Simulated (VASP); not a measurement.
A run of VASP 6.6.1 is set up as follows.

The input INCAR:

```
PREC = Accurate ; ENCUT = 600
EDIFF = 1E-6 ; ISMEAR = -1
SIGMA = 0.1 ; LREAL = False
LASPH = True ; NELM = 120
ALGO = Normal ; ISIF = 2
LWAVE = False ; LCHARG = True
GGA = RE ; LELF = True
LVHAR = True ; NBANDS = 20
GGA_COMPAT = False
```

KPOINTS

```
regular mesh
0
Gamma
  6 6 6
```

Contents of POSCAR:

```
MgFe2B2
1.0
    2.9864760000      0.0000000000      0.0000000000
    1.4932380000     -5.6429380000      0.0000000000
    0.0000000000      0.0000000000     -2.9374340000
Mg B Fe
1 2 2
Direct
    0.0000000000      0.0000000000      0.0000000000
    0.2200000000      0.5600000000      0.0000000000
    0.7800000000      0.4400000000      0.0000000000
    0.3520000000      0.2960000000      0.5000000000
    0.6480000000      0.7040000000      0.5000000000
```

Potentials or basis: VASP PAW PBE potentials, release 64 (Mg, B, Fe).

Command:

```console
$ cat potpaw_PBE.64/Mg/POTCAR potpaw_PBE.64/B/POTCAR potpaw_PBE.64/Fe/POTCAR > POTCAR
$ mpirun -np 1 vasp_std > vasp.out
```

(1) Predict the pressure.

(2) Predict the largest force.

(3) Predict the band gap on the k mesh.

Results:

(1) 0.2 GPa.

(2) 2.031 eV/Å.

(3) zero (bands 12 and 13 overlap by 0.53 eV).

Caveat: the k points lie up to 0.36 Å⁻¹ apart, too coarse for converged energies and pressures of a metal; the PAW data sets were made with another functional, which shifts forces and pressure a little; the run has no spin polarisation.

Run time: the revPBE single point behind this (5 atoms in its input) needed 42 s of wall time on one MPI rank of Intel Xeon 8481C. The host was shared with other jobs, which can slow a run.
